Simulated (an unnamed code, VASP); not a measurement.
**Two plane-wave programs on Cd2I3**

```
Cd I
1.0
     6.08521    0.00000    0.00000
     0.00000    6.08521    0.00000
     0.00000    0.00000    6.10323
Cd I
2 3
Cartesian
  0.0000 3.0426 0.0000
  3.0426 0.0000 0.0000
  0.0000 0.0000 3.0516
  3.0426 3.0426 3.0516
  0.0000 0.0000 0.0000
```

Alike in both runs: functional PBE; k mesh 6 × 6 × 6; occupations gaussian, width 0.1 eV; no spin polarisation.

The unnamed code relaxed the structure, and its values are those at the end. VASP's run is a single point on that final structure, the one shown.

|  | VASP | unnamed code |
| --- | --- | --- |
| version | VASP 6.6.1 | unnamed code |
| potentials or method | VASP PAW PBE potentials, release 64 (Cd, I) | scalar-relativistic, plane waves, PAW |
| plane-wave cutoff (eV) | 520 | 420 |
| valence electrons in the cell | 45 | 91 |

```csv
,VASP,unnamed code,unnamed code less VASP
gap on the k mesh at the Fermi level (eV),none,none,-
pressure (GPa),0.0,0.0,-0.02
```

A gap of «none» marks a metal or a gap that the smearing closes. VASP's potentials hold 45 valence electrons a cell and the unnamed code's 91, so a difference there can come from the potentials and not from the codes.

Spin-orbit coupling is off throughout.

Cost of the runs:

|  | unnamed code | VASP |
| --- | --- | --- |
| wall time | 89 s | not given |
| run on | 1 thread | 1 core |
| processor | AMD EPYC 9R14 (Zen 4) | Intel Xeon 6975P-C (Granite Rapids) |
| launch command | `dft run input.yaml --threads 1 --pin off --max-ram 2560MiB --backend cpu --events-out ev --progress --plain --runs-dir out` | `mpirun -np 1 vasp_std > vasp.out` |

Each run was timed once on a host shared with other jobs, which can slow it. The unnamed code's time covers its whole relaxation, of 6 steps. The unnamed code was a development build. These times show the scale of the cost.
